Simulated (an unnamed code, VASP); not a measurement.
## Two plane-wave programs on ReRhO

Contents of INCAR:

```
SYSTEM = ReRhO
PREC = Accurate
ENCUT = 520
EDIFF = 1E-6
ISMEAR = 0
SIGMA = 0.1
LREAL = .False.
LASPH = .True.
NELM = 150
ALGO = Normal
ISIF = 2
LWAVE = .False.
LCHARG = .True.
ISPIN = 2
MAGMOM = 1 1 0
LORBIT = 11
LMAXMIX = 4
GGA = PE
LELF = .True.
LVHAR = .True.
NBANDS = 25
```

Contents of KPOINTS:

```
Automatic mesh
0
Gamma
  4 4 6
  0 0 0
```

The input POSCAR:

```
ReRhO
1.0
    3.8991482500      0.0000000000      0.0000000000
    0.0000000000      3.8991482500      0.0000000000
    0.0000000000      0.0000000000      2.8582716700
Re Rh O
1 1 1
Direct
    0.0000000000      0.0000000000      0.5000000000
    0.5000000000      0.5000000000      0.0000000000
    0.5000000000      0.5000000000      0.5000000000
```

Input for the unnamed code:

```yaml
crystal:
  lattice:
    - [3.89914825, 0.0, 0.0]
    - [0.0, 3.89914825, 0.0]
    - [0.0, 0.0, 2.85827167]
  atoms:
    - { symbol: Re, position: [0.0, 0.0, 0.5], spin: 1.0 }
    - { symbol: Rh, position: [0.5, 0.5, 0.0], spin: 1.0 }
    - { symbol: O, position: [0.5, 0.5, 0.5] }
basis:
  ecutwfc: 420
kpoints:
  mp_grid: { grid: [4, 4, 6] }
hamiltonian:
  xc: pbe
scf:
  occupations: { method: gaussian, width: 0.1 }
  lower_state_search: "off"
output:
  forces: true
  stress: true
  eigenvalues: true
  populations: true
magnetization:
  spin_polarized: true
```

Alike in both runs: task single point; functional PBE; k mesh 4 × 4 × 6; occupations gaussian, width 0.1 eV; collinear spin.

|  | VASP | unnamed code |
| --- | --- | --- |
| version | VASP 6.6.1 | unnamed code |
| potentials or method | VASP PAW PBE potentials, release 64 (Re, Rh_pv, O) | scalar-relativistic, plane waves, PAW |
| plane-wave cutoff (eV) | 520 | 420 |
| valence electrons in the cell | 28 | 38 |

VASP gave:

| Property | Result |
| --- | --- |
| gap on the k mesh at the Fermi level (eV) | none |
| net moment per atom (μB) | 0.85 |
| size of the moment on the site where the two differ most (μB) | 2.16 |

**Question.** Which values does the unnamed code return?

**Answer.** gap on the k mesh at the Fermi level (eV): none; net moment per atom (μB): 0.85; size of the moment on the site where the two differ most (μB): 1.89.

Site moments also hang on the region over which each program counts them. A gap of «none» marks a metal or a gap that the smearing closes. VASP's potentials hold 28 valence electrons a cell and the unnamed code's 38, so a difference there can come from the potentials and not from the codes.

The k mesh is coarse, so the values compare programs but aren't converged. Spin-orbit coupling is off throughout.

Cost of the runs:

|  | unnamed code | VASP |
| --- | --- | --- |
| wall time | 20 s | not given |
| run on | 1 thread | 1 core |
| processor | Arm Neoverse N1 | virtual AMD Turin |
| launch command | `dft run input.yaml --threads 1 --pin off --max-ram 2560MiB --backend cpu --events-out ev --progress --plain --runs-dir out` | `mpirun -np 1 vasp_std > vasp.out` |

Each time is that of a single run on a shared host, so it is rough. A run may also have computed things that aren't shown. The unnamed code was a development build. These times show the scale of the cost.
